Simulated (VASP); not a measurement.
# Sc2GaAs3 (P4mm) in VASP: further runs

The runs below take Sc2GaAs3 through single point, relaxation of cell and atoms, with PBE.

All numbers are computed with VASP 6.6.1; they aren't measurements. Logs are shortened: lines on timing, memory, paths and dates and some standing lists are left out, and cuts for length are marked.

### 1 The cell of the first run

The structure is tetragonal, space group P4mm (No. 99). Conventional cell: a = 3.854 Å, b = 3.854 Å, c = 8.345 Å, α = 90.00°, β = 90.00°, γ = 90.00°. Sc (site symmetry 4mm) has 6 As at 2.73 to 2.83 Å and 4 Ga at 3.59 Å within 3.6 Å. Within 3.7 Å of Sc (site symmetry 4mm) lie 9 As at 2.75 to 3.64 Å and 1 Ga at 2.90 Å. Within 3.3 Å of Ga (site symmetry 4mm) lie 5 As at 2.54 to 2.77 Å and 1 Sc at 2.90 Å. Within 3.9 Å of As (site symmetry 4mm) lie 5 Sc at 2.75 to 2.76 Å and 9 As at 2.76 to 3.85 Å. As (site symmetry 4mm) has 1 As at 2.76 Å and 4 Ga at 2.77 Å and 5 Sc at 2.83 to 3.64 Å within 3.7 Å. Within 3.3 Å of As (site symmetry 4mm) lie 1 Ga at 2.54 Å and 5 Sc at 2.73 to 2.91 Å.

The cell was generated, and may not be a known phase.

### 2 Single point, PBE

Contents of INCAR:

```
PREC = Accurate
ENCUT = 520
EDIFF = 1E-6
ISMEAR = 0
SIGMA = 0.2
LREAL = False
LASPH = True
NELM = 80
ALGO = Normal
ISIF = 2
LWAVE = False
LCHARG = False
GGA = PE
NBANDS = 34
```

Contents of KPOINTS:

```
regular mesh
0
Gamma
  5 5 2
```

Contents of POSCAR:

```
Sc2GaAs3
1.0
    3.8537242556      0.0000000000      0.0000000000
    0.0000000000      3.8537242556      0.0000000000
    0.0000000000      0.0000000000      8.3448155966
Sc Ga As
2 1 3
Direct
    0.0000000000      0.0000000000      0.9346065488
    0.5000000000      0.5000000000      0.5620593229
    0.5000000000      0.5000000000      0.2150630447
    0.0000000000      0.0000000000      0.6039256815
    0.0000000000      0.0000000000      0.2733634113
    0.5000000000      0.5000000000      0.9109820009
```

Potentials or basis: VASP PAW PBE potentials, release 64 (Sc_sv, Ga_d, As).

Command:

```bash
cat potpaw_PBE.64/Sc_sv/POTCAR potpaw_PBE.64/Ga_d/POTCAR potpaw_PBE.64/As/POTCAR > POTCAR
mpirun -np 1 vasp_std > vasp.out
```

OUTCAR:

```text
PREC = Accurate
   ENCUT = 520
   EDIFF = 1E-6
   ISMEAR = 0
   LREAL = False
   LASPH = True
   NELM = 80
   ISIF = 2
   GGA = PE

 ion  position               nearest neighbor table
   1  0.000  0.000  0.935-   6 2.73   6 2.73   6 2.73   6 2.73   4 2.76   5 2.83
   2  0.500  0.500  0.562-   4 2.75   4 2.75   4 2.75   4 2.75   3 2.90   6 2.91
   3  0.500  0.500  0.215-   6 2.54   5 2.77   5 2.77   5 2.77   5 2.77   2 2.90
   4  0.000  0.000  0.604-   2 2.75   2 2.75   2 2.75   2 2.75   5 2.76   1 2.76
   5  0.000  0.000  0.273-   4 2.76   3 2.77   3 2.77   3 2.77   3 2.77   1 2.83
   6  0.500  0.500  0.911-   3 2.54   1 2.73   1 2.73   1 2.73   1 2.73   2 2.91

  LATTYP: Found a simple tetragonal cell.
 ALAT       =     3.8537242556
 C/A-ratio  =     2.1653899042

  Lattice vectors:

 A1 = (   3.8537242556,   0.0000000000,   0.0000000000)
 A2 = (   0.0000000000,   3.8537242556,   0.0000000000)
 A3 = (   0.0000000000,   0.0000000000,   8.3448155966)

Analysis of symmetry for initial positions (statically):
=====================================================================
 Subroutine PRICEL returns:
 Original cell was already a primitive cell.

 Routine SETGRP: Setting up the symmetry group for a
 simple tetragonal supercell.

 Subroutine GETGRP returns: Found  8 space group operations
 (whereof  8 operations were pure point group operations)
 out of a pool of 16 trial point group operations.

The static configuration has the point symmetry C_4v.

Analysis of symmetry for dynamics (positions and initial velocities):
=====================================================================
 Subroutine PRICEL returns:
 Original cell was already a primitive cell.

 Routine SETGRP: Setting up the symmetry group for a
 simple tetragonal supercell.

 Subroutine GETGRP returns: Found  8 space group operations
 (whereof  8 operations were pure point group operations)
 out of a pool of 16 trial point group operations.

The dynamic configuration has the point symmetry C_4v.

 Subroutine INISYM returns: Found  8 space group operations
 (whereof  8 operations are pure point group operations),
 and found     1 'primitive' translations

----------------------------------------------------------------------------------------

                                     Primitive cell

  volume of cell :     123.9304

  direct lattice vectors                    reciprocal lattice vectors
     3.853724256  0.000000000  0.000000000     0.259489246  0.000000000  0.000000000
     0.000000000  3.853724256  0.000000000     0.000000000  0.259489246  0.000000000
     0.000000000  0.000000000  8.344815597     0.000000000  0.000000000  0.119834883

  length of vectors
     3.853724256  3.853724256  8.344815597     0.259489246  0.259489246  0.119834883

  position of ions in fractional coordinates (direct lattice)
     0.000000000  0.000000000  0.934606549
     0.500000000  0.500000000  0.562059323
     0.500000000  0.500000000  0.215063045
     0.000000000  0.000000000  0.603925682
     0.000000000  0.000000000  0.273363411
     0.500000000  0.500000000  0.910982001

  ion indices of the primitive-cell ions
   primitive index   ion index
                 1           1
                 2           2
                 3           3
                 4           4
                 5           5
                 6           6

----------------------------------------------------------------------------------------

 KPOINTS: regular mesh

Automatic generation of k-mesh.
 Grid dimensions read from file:
 generate k-points for:    5    5    2

 Generating k-lattice:

  Cartesian coordinates                     Fractional coordinates (reciprocal lattice)
     0.051897849  0.000000000  0.000000000     0.200000000  0.000000000  0.000000000
     0.000000000  0.051897849  0.000000000     0.000000000  0.200000000  0.000000000
     0.000000000  0.000000000  0.059917441     0.000000000  0.000000000  0.500000000

  Length of vectors
     0.051897849  0.051897849  0.059917441

  Shift w.r.t. Gamma in fractional coordinates (k-lattice)
     0.000000000  0.000000000  0.000000000

 Subroutine IBZKPT returns following result:
 ===========================================

 Found     12 irreducible k-points:

 Following reciprocal coordinates:
            Coordinates               Weight
  0.000000  0.000000  0.000000      1.000000
  0.200000  0.000000  0.000000      4.000000
  0.400000  0.000000  0.000000      4.000000
  0.200000  0.200000  0.000000      4.000000
  0.400000  0.200000  0.000000      8.000000
  0.400000  0.400000  0.000000      4.000000
  0.000000  0.000000  0.500000      1.000000
  0.200000  0.000000  0.500000      4.000000
  0.400000  0.000000  0.500000      4.000000
  0.200000  0.200000  0.500000      4.000000
  0.400000  0.200000  0.500000      8.000000
  0.400000  0.400000  0.500000      4.000000
   k-points           NKPTS =     12   k-points in BZ     NKDIM =     12   number of bands    NBANDS=     34
   number of dos      NEDOS =    301   number of ions     NIONS =      6
   total plane-waves  NPLWV =  57600
   dimension x,y,z NGX =    30 NGY =   30 NGZ =   64
   dimension x,y,z NGXF=    60 NGYF=   60 NGZF=  128
   ions per type =               2   1   3
   NGX,Y,Z   is equivalent  to a cutoff of  12.94, 12.94, 12.75 a.u.
   NGXF,Y,Z  is equivalent  to a cutoff of  25.88, 25.88, 25.50 a.u.
 SYSTEM =  unknown system
   PREC   = accura    normal or accurate (medium, high low for compatibility)
   ISTART =      0    job   : 0-new  1-cont  2-samecut
   ICHARG =      2    charge: 1-file 2-atom 10-const
   ISPIN  =      1    spin polarized calculation?
   LNONCOLLINEAR =      F non collinear calculations
   LSORBIT =      F    spin-orbit coupling
   LASPH  =      T    aspherical Exc in radial PAW
   ENCUT  =  520.0 eV  38.22 Ry    6.18 a.u.   7.17  7.17 15.52*2*pi/ulx,y,z
   NELM   =     80;   NELMIN=  2; NELMDL= -5     # of ELM steps
   EDIFF  = 0.1E-05   stopping-criterion for ELM
   LREAL  =      F    real-space projection
   EDIFFG = 0.1E-04   stopping-criterion for IOM
   NSW    =      0    number of steps for IOM
   IBRION =     -1    ionic relax: 0-MD 1-quasi-New 2-CG
   NFREE  =      0    steps in history (QN), initial steepest desc. (CG)
   ISIF   =      2    stress and relaxation
   ISYM   =      2    0-nonsym 1-usesym 2-fastsym
   POTIM  = 0.5000    time-step for ionic-motion
   TEBEG  =    0.0;   TEEND  =   0.0 temperature during run
   PSTRESS=    0.0 pullay stress
   NELECT =      50.0000    total number of electrons
   NUPDOWN=      -1.0000    fix difference up-down
   EMIN   =  10.00;   EMAX   =-10.00  energy-range for DOS
   EFERMI =   0.00;   METHOD = LEGACY
   ISMEAR =     0;   SIGMA  =   0.20  broadening in eV -4-tet -1-fermi 0-gaus
   EFERMI_NEDOS =   21; number of points for ismear=-14 and -15
   IALGO  =     38    algorithm
   IMIX   =      4    mixing-type and parameters
     AMIX     =   0.40;   BMIX     =  1.00
     AMIX_MAG =   1.60;   BMIX_MAG =  1.00
  volume/ion in A,a.u.               =      20.66       139.39
  Fermi-wavevector in a.u.,A,eV,Ry     =   1.209685  2.285972 19.909907  1.463337
  Thomas-Fermi vector in A             =   2.345254
   LORBIT       =      0    0 simple, 1 ext, 2 COOP (PROOUT), +10 PAW based schemes
   GGA     = PE    functional components
   LHFCALC =     F    Hartree Fock is set to
   AEXX    =    0.0000 exact exchange contribution
   IVDW    =     0    specifies the selected vdW correction
   LEPSILON=     F    determine dielectric tensor
   LRPA    =     F    only Hartree local field effects (RPA)
 non-spin polarized calculation
 Gauss-broadening in eV      SIGMA  =   0.20
  energy-cutoff  :      520.00
  volume of cell :      123.93
 maximum number of plane-waves:      3358
 NGX is ok and might be reduce to    30

 number of electron      50.0000005 magnetization

 Free energy of the ion-electron system (eV)
  ---------------------------------------------------
  ext. energy  EPLUGINS =         0.00000000
  ---------------------------------------------------
  free energy    TOTEN  =       -33.73749470 eV

  energy without entropy =      -33.68536773  energy(sigma->0) =      -33.71143122

 E-fermi :   5.1431     XC(G=0): -10.3431

 val. band max:        5.1211682940   @ k =   0.4000   0.2000   0.5000
 cond. band min:       5.1945229781   @ k =   0.0000   0.0000   0.0000
 fundamental gap:      0.0733546840
 Fermi energy:         5.1431029473

 k-point     1 :       0.0000    0.0000    0.0000
  band No.  band energies     occupation
      1     -44.9865      2.00000
      2     -44.4936      2.00000
      3     -23.7043      2.00000
      4     -23.5542      2.00000
      5     -23.5542      2.00000
      6     -23.1514      2.00000
[... 26 lines left out ...]
     33       7.5346      0.00000
     34       7.6264      0.00000

 k-point     2 :       0.2000    0.0000    0.0000
  band No.  band energies     occupation
      1     -44.9856      2.00000
      2     -44.4927      2.00000
      3     -23.7028      2.00000
      4     -23.5715      2.00000
      5     -23.5515      2.00000
      6     -23.1499      2.00000
[... 26 lines left out ...]
     33       8.0790      0.00000
     34       8.2518      0.00000

 k-point     3 :       0.4000    0.0000    0.0000
  band No.  band energies     occupation
      1     -44.9843      2.00000
      2     -44.4913      2.00000
      3     -23.7004      2.00000
      4     -23.5993      2.00000
      5     -23.5471      2.00000
      6     -23.1774      2.00000
[... 26 lines left out ...]
     33       7.5580      0.00000
     34       8.3236      0.00000
[... 260 lines left out ...]
 k-point    11 :       0.4000    0.2000    0.5000
  band No.  band energies     occupation
      1     -44.9834      2.00000
      2     -44.4903      2.00000
      3     -23.6991      2.00000
      4     -23.5957      2.00000
      5     -23.5635      2.00000
      6     -23.1736      2.00000
[... 26 lines left out ...]
     33       7.8393      0.00000
     34       8.4601      0.00000

 k-point    12 :       0.4000    0.4000    0.5000
  band No.  band energies     occupation
      1     -44.9819      2.00000
      2     -44.4888      2.00000
      3     -23.6969      2.00000
      4     -23.5902      2.00000
      5     -23.5896      2.00000
      6     -23.1676      2.00000
[... 26 lines left out ...]
     33       7.8975      0.00000
     34       8.1081      0.00000

------------------------ aborting loop because EDIFF is reached ----------------------------------------

  FORCE on cell =-STRESS in cart. coord.  units (eV):
  Direction    XX          YY          ZZ          XY          YZ          ZX
  --------------------------------------------------------------------------------------
  -------------------------------------------------------------------------------------
  Total        0.1299002      0.1299002      0.2737455      0.0000000      0.0000000      0.0000000
  in kB        1.6793546      1.6793546      3.5389922      0.0000000      0.0000000      0.0000000
  external PRESSURE =       2.2992338 kB  Pullay stress =       0.0000000 kB

 VOLUME and BASIS-vectors are now :
 -----------------------------------------------------------------------------
  energy-cutoff  :      520.00
  volume of cell :      123.93
      direct lattice vectors                 reciprocal lattice vectors
     3.853724256  0.000000000  0.000000000     0.259489246  0.000000000  0.000000000
     0.000000000  3.853724256  0.000000000     0.000000000  0.259489246  0.000000000
     0.000000000  0.000000000  8.344815597     0.000000000  0.000000000  0.119834883

 POSITION                                       TOTAL-FORCE (eV/Angst)
 -----------------------------------------------------------------------------------
      0.00000      0.00000      7.79912        -0.000000      0.000000      0.009888
      1.92686      1.92686      4.69028         0.000000     -0.000000      0.028375
      1.92686      1.92686      1.79466         0.000000      0.000000     -0.015430
      0.00000      0.00000      5.03965         0.000000      0.000000      0.011338
      0.00000      0.00000      2.28117         0.000000      0.000000     -0.022859
      1.92686      1.92686      7.60198         0.000000     -0.000000     -0.011313
 -----------------------------------------------------------------------------------
    total drift:                                0.000000      0.000000     -0.000970

  FREE ENERGIE OF THE ION-ELECTRON SYSTEM (eV)
  ---------------------------------------------------
  free  energy   TOTEN  =       -33.7374947041 eV

  energy  without entropy=      -33.6853677343  energy(sigma->0) =      -33.71143122
```

Run time: 60 s. Hardware: 1 thread of Intel Xeon Platinum 8259CL at 2.50GHz (Skylake/Cascade Lake), shared host; peak memory 0.24 GiB.

What came out:

* Free energy: -33.7375 eV
* Pressure: 0.2 GPa
* Largest force: 0.028 eV/Å
* Band gap on the k mesh: zero (bands 25 and 26 overlap by 1.09 eV)

Forces in eV/Å, atoms in the order of the input:
```
Sc   0.000  0.000  0.010
Sc   0.000  0.000  0.028
Ga   0.000  0.000 -0.015
As   0.000  0.000  0.011
As   0.000  0.000 -0.023
As   0.000  0.000 -0.011
```

Stress tensor (GPa, compression positive):
```
0.17 0.00 0.00
0.00 0.17 0.00
0.00 0.00 0.35
```

Caveat: the k points lie up to 0.38 Å⁻¹ apart, too coarse for converged energies and pressures of a metal.

### 3 Single point, PBE

This run uses another cell than the first one, of 24.13 Å³/atom.

Contents of INCAR:

```
SYSTEM = Sc2GaAs3
ALGO = Normal
EDIFF = 1E-6
ENCUT = 520
GGA = PE
ISIF = 2
ISMEAR = 0
LASPH = .True.
LCHARG = .True.
LELF = .True.
LREAL = .False.
LVHAR = .True.
LWAVE = .False.
NBANDS = 34
NELM = 60
PREC = Accurate
SIGMA = 0.1
```

Contents of KPOINTS:

```
k-points
0
Gamma
  8 8 4
  0 0 0
```

Contents of POSCAR:

```
Sc2GaAs3
1.0
    3.7786909928      0.0000000000      0.0000000000
    0.0000000000      3.7786909928      0.0000000000
    0.0000000000      0.0000000000     10.1392727291
Sc Ga As
2 1 3
Direct
    0.0000000000      0.0000000000      0.9246232652
    0.5000000000      0.5000000000      0.6489442143
    0.5000000000      0.5000000000      0.1696056103
    0.0000000000      0.0000000000      0.6347462049
    0.0000000000      0.0000000000      0.2099190521
    0.5000000000      0.5000000000      0.9121616633
```

Potentials or basis: VASP PAW PBE potentials, release 64 (Sc_sv, Ga_d, As).

Command:

```bash
cat potpaw_PBE.64/Sc_sv/POTCAR potpaw_PBE.64/Ga_d/POTCAR potpaw_PBE.64/As/POTCAR > POTCAR
mpirun -np 1 vasp_std > vasp.out
```

Wall time 3.3 min (1 thread of Intel Xeon Platinum 8259CL at 2.50GHz (Skylake/Cascade Lake), shared host); peak memory 0.37 GiB.

It converged, with:

```yaml
Free_energy: -33.9209 eV
Pressure: 0.2 GPa
Largest_force: 0.015 eV/Å
Band_gap_on_the_k_mesh: zero (bands 25 and 26 overlap by 1.33 eV)
```

Forces on the atoms (eV/Å):
```
Sc   0.000  0.000  0.001
Sc   0.000  0.000 -0.015
Ga   0.000  0.000  0.011
As   0.000  0.000 -0.009
As   0.000  0.000  0.012
As   0.000  0.000  0.000
```

Stress tensor (GPa, compression positive):
```
0.23 0.00 0.00
0.00 0.23 0.00
0.00 0.00 0.14
```

Levels at points of the mesh, in eV from the Fermi level:
```tsv
k point	band 23	band 24	band 25	band 26	band 27	band 28
(0.00, 0.00, 0.00)	-0.16	-0.06	0.13	0.65	0.72	0.72
(0.50, 0.00, 0.00)	-1.42	-0.93	0.81	2.12	2.45	2.70
(0.50, 0.50, 0.00)	-1.67	-1.05	-0.98	0.29	0.81	0.81
(0.00, 0.00, 0.50)	-0.17	-0.17	-0.06	0.65	0.75	0.75
(0.50, 0.00, 0.50)	-1.42	-0.87	0.82	1.76	2.46	2.70
(0.50, 0.50, 0.50)	-1.60	-0.97	-0.59	-0.27	0.69	0.69
```

Caveat: this functional lacks dispersion, which binds layers or chains, so the pressure and a relaxed spacing across them are unreliable.

### 4 Relaxation of cell and atoms, PBE

This run uses another cell than the first one, of 24.13 Å³/atom.

Contents of INCAR:

```
ALGO = Normal
EDIFF = 1E-7
EDIFFG = -0.01
ENCUT = 600
GGA = PE
IBRION = 2
ISIF = 3
ISMEAR = 0
LASPH = T
LCHARG = F
LREAL = F
LWAVE = F
NELM = 100
NSW = 100
PREC = Accurate
SIGMA = 0.1
```

Contents of KPOINTS:

```
k-points
0
Gamma
  8 8 4
```

POSCAR is that of step 3.

Command:

```bash
cat potpaw_PBE.64/Sc_sv/POTCAR potpaw_PBE.64/Ga_d/POTCAR potpaw_PBE.64/As/POTCAR > POTCAR
mpirun -np 1 vasp_std > vasp.out
```

Run time: 8 min. Hardware: 1 thread of Intel Xeon Platinum 8259CL at 2.50GHz (Skylake/Cascade Lake), shared host; peak memory 0.44 GiB.

Results (log left out):

* Free energy: -33.9215 eV
* Relaxed volume: 24.20 Å³/atom
* Relaxed cell: a = 3.783 Å, b = 3.783 Å, c = 10.147 Å, α = 90.00°, β = 90.00°, γ = 90.00°
* Space group after relaxing (to 0.1 Å): P4mm (No. 99)
* Energy gained by relaxing: 0.1 meV/atom
* Ionic steps: 3
* Pressure after relaxing: 0.0 GPa
* Largest force after relaxing: 0.007 eV/Å
* Band gap on the k mesh: zero (bands 25 and 26 overlap by 1.33 eV)

Forces on the atoms (eV/Å):
```
Sc   0.000  0.000 -0.001
Sc   0.000  0.000 -0.003
Ga   0.000  0.000  0.007
As   0.000  0.000 -0.001
As   0.000  0.000 -0.001
As   0.000  0.000 -0.001
```

The path:
| step | energy change (eV) | largest force (eV/Å) | pressure (GPa) | volume (Å³) |
| --- | --- | --- | --- | --- |
| 1 | 0.0000 | 0.0152 | 0.21 | 144.77 |
| 2 | -0.0002 | 0.0080 | -0.10 | 145.44 |
| 3 | -0.0003 | 0.0073 | 0.00 | 145.21 |

Final structure:
```
Sc Ga As
1.0
     3.78300    0.00000    0.00000
     0.00000    3.78300    0.00000
     0.00000    0.00000   10.14666
Sc Ga As
2 1 3
Direct
  0.00000 0.00000 0.92462
  0.50000 0.50000 0.64890
  0.50000 0.50000 0.16964
  0.00000 0.00000 0.63472
  0.00000 0.00000 0.20996
  0.50000 0.50000 0.91216
```

Levels at points of the mesh, in eV from the Fermi level:
```
           k point  band 21  band 22  band 23  band 24  band 25  band 26  band 27  band 28  band 29  band 30
(0.00, 0.00, 0.00)    -0.99    -0.16    -0.16    -0.06     0.13     0.65     0.71     0.71     1.86     2.16
(0.50, 0.00, 0.00)    -1.79    -1.56    -1.41    -0.92     0.81     2.12     2.44     2.70     2.70     2.86
(0.50, 0.50, 0.00)    -2.84    -1.67    -1.67    -1.05    -0.98     0.28     0.81     0.81     2.44     2.44
(0.00, 0.00, 0.50)    -1.03    -0.31    -0.17    -0.17    -0.06     0.65     0.75     0.75     1.86     2.18
(0.50, 0.00, 0.50)    -1.79    -1.69    -1.41    -0.86     0.81     1.76     2.45     2.69     2.75     2.87
(0.50, 0.50, 0.50)    -2.87    -1.60    -1.60    -0.97    -0.59    -0.27     0.69     0.69     2.41     2.52
```

Caveat: this functional lacks dispersion, which binds layers or chains, so the pressure and a relaxed spacing across them are unreliable.

### 5 Summary

```csv
task,cell,k mesh,cutoff (eV),smearing,gap on the mesh (eV),pressure (GPa),largest force (eV/Å)
single point,"a = 3.854, b = 3.854, c = 8.345 Å, 6 atoms, atomic positions A",5 × 5 × 2,520,gaussian 0.2 eV,none,0.2,0.03
single point,"a = 3.779, b = 3.779, c = 10.139 Å, 6 atoms, atomic positions B",8 × 8 × 4,520,gaussian 0.1 eV,none,0.2,0.02
relaxation of cell and atoms,"relaxed from a = 3.779, b = 3.779, c = 10.139 Å, 6 atoms, atomic positions B",8 × 8 × 4,600,gaussian 0.1 eV,none,0.0,0.01
```

Alike in all rows: level PBE; potentials or basis VASP PAW PBE potentials, release 64 (Sc_sv, Ga_d, As); no spin polarisation.

Caveats: some runs use coarse meshes; this functional lacks dispersion, which binds layers or chains, so the pressure and a relaxed spacing across them are unreliable (at least some runs).

Absolute energies hang on the potentials; compare differences alone.

The gap in the log of VASP goes by the Fermi energy; the results here count the filled bands.